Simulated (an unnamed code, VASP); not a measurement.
Two plane-wave programs on Cu

File INCAR:

```
SYSTEM = Cu
  ALGO = Normal
  EDIFF = 1E-6
  EDIFFG = -0.01
  ENCUT = 600
  GGA = RE
  IBRION = 2
  ISIF = 3
  ISMEAR = -1
  LASPH = .TRUE.
  LCHARG = .FALSE.
  LREAL = .FALSE.
  LWAVE = .FALSE.
  NELM = 100
  NSW = 80
  PREC = Accurate
  SIGMA = 0.1
```

Contents of KPOINTS:

```
k-points
0
G
  9 9 13
  0 0 0
```

File POSCAR:

```
Cu
1.0
    4.0562702462      0.0000000000      0.0000000000
   -2.0281351231      3.5128330778      0.0000000000
    0.0000000000      0.0000000000      2.4864936609
Cu
3
Direct
    0.0000000000      0.0000000000      0.0000000000
    0.3333333333      0.6666666667      0.5000000000
    0.6666666667      0.3333333333      0.5000000000
```

Input for the unnamed code:

```yaml
crystal:
  lattice:
    - [4.0562702462, 0.0, 0.0]
    - [-2.0281351231, 3.5128330778, 0.0]
    - [0.0, 0.0, 2.4864936609]
  atoms:
    - { symbol: Cu, position: [0.0, 0.0, 0.0] }
    - { symbol: Cu, position: [0.3333333333, 0.6666666667, 0.5] }
    - { symbol: Cu, position: [0.6666666667, 0.3333333333, 0.5] }
hamiltonian:
  xc: revpbe
  pseudopotentials:
    kind: paw
    paw:
      Cu: "pseudopotentials/Cu.paw"
basis:
  ecutwfc: 420
  fft_grid_basis: typed
kpoints:
  mp_grid: { grid: [9, 9, 13], shift: [0, 0, 0] }
magnetization:
  spin_polarized: false
scf:
  occupations: { method: fermi_dirac, width: 0.1 }
relax:
  max_steps: 60
  f_tol: 0.01
  cell: {}
```

Alike in both runs: task relaxation of cell and atoms; functional revPBE; k mesh 9 × 9 × 13; occupations fermi-dirac, width 0.1 eV; no spin polarisation.

|  | VASP | unnamed code |
| --- | --- | --- |
| version | VASP 6.6.1 | unnamed code |
| potentials or method | VASP PAW PBE potentials, release 64 (Cu) | plane waves (420 eV) with PAW, scalar-relativistic |
| plane-wave cutoff (eV) | 600 | 420 |
| valence electrons in the cell | 33 | 57 |

VASP gave:

| Item | Value |
| --- | --- |
| relaxed volume (Å³/atom) | 12.57 |
| relaxed length of the cell vector where the two differ most in proportion (Å) | 4.170 |

Q: What did the unnamed code give for the same quantities?

A: Relaxed volume (Å³/atom): 12.50; relaxed length of the cell vector where the two differ most in proportion (Å): 4.162.

VASP's potentials were made for PBE, not for revPBE. VASP's potentials hold 33 valence electrons a cell and the unnamed code's 57, so a difference there can come from the potentials and not from the codes.
